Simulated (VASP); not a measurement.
Input of a VASP 6.6.1 run:

INCAR

```
SYSTEM = BaTiO3
PREC     = Accurate       ! precision mode
ENCUT    = 1000           ! plane-wave cutoff, eV
EDIFF    = 1E-8           ! SCF threshold, eV
ISMEAR   = -1             ! smearing method
SIGMA    = 0.08           ! smearing width, eV
LREAL    = .FALSE.        ! projectors in reciprocal space
LASPH    = .TRUE.         ! aspherical terms in the spheres
NELM     = 120            ! most SCF steps
ALGO     = Normal         ! electronic algorithm
ISIF     = 2              ! what is computed and relaxed
LWAVE    = .FALSE.        ! write WAVECAR
LCHARG   = .FALSE.        ! write CHGCAR
GGA      = PE             ! functional
LEFG     = .TRUE.       
NBANDS   = 28             ! bands
GGA_COMPAT= .FALSE.
```

Contents of KPOINTS:

```
Automatic mesh
0
G
  7 7 7
  0 0 0
```

File POSCAR:

```
BaTiO3
1.0
    3.9198040000      0.0000000000      0.0000000000
    0.0000000000      3.9198040000      0.0000000000
    0.0000000000      0.0000000000      4.0180000000
Ba Ti O
1 1 3
Direct
    0.0000000000      0.0000000000      0.0000000000
    0.5000000000      0.5000000000      0.4820000000
    0.5000000000      0.5000000000      0.0160000000
    0.5000000000      0.0000000000      0.5150000000
    0.0000000000      0.5000000000      0.5150000000
```

Potentials or basis: VASP PAW PBE potentials, release 64 (Ba_sv, Ti_sv, O_h).

The run is started by

```bash
$ cat potpaw_PBE.64/Ba_sv/POTCAR potpaw_PBE.64/Ti_sv/POTCAR potpaw_PBE.64/O_h/POTCAR > POTCAR
$ mpirun -np 1 vasp_std > vasp.out
```

**Question.** Estimate the band gap on the k mesh.

**Answer.** 1.97 eV (least direct gap 2.19 eV).

**Question.** Estimate the largest force.

**Answer.** 0.233 eV/Å.

**Question.** What does it give for the pressure?

**Answer.** 12.5 GPa.

Forces on the atoms (eV/Å):
```
Ba   0.000  0.000 -0.061
Ti   0.000  0.000  0.082
O    0.000  0.000  0.233
O    0.000  0.000 -0.127
O    0.000  0.000 -0.127
```

Caveat: the cell differs from its parent crystal (equal xx and yy strain of -2 %); the cell stands under pressure; without QUAD_EFG the Cq values of the log hold for a quadrupole moment of 1 mb, not for the nuclei; spin-orbit coupling is left out, which moves the levels of the heavy elements. A k mesh can miss the band edges.

The VASP run behind this (5 atoms in its input) took 7.9 min of wall time on one MPI rank of AMD EPYC 7R43 (Zen 3). The host was shared with other jobs, which can slow a run.
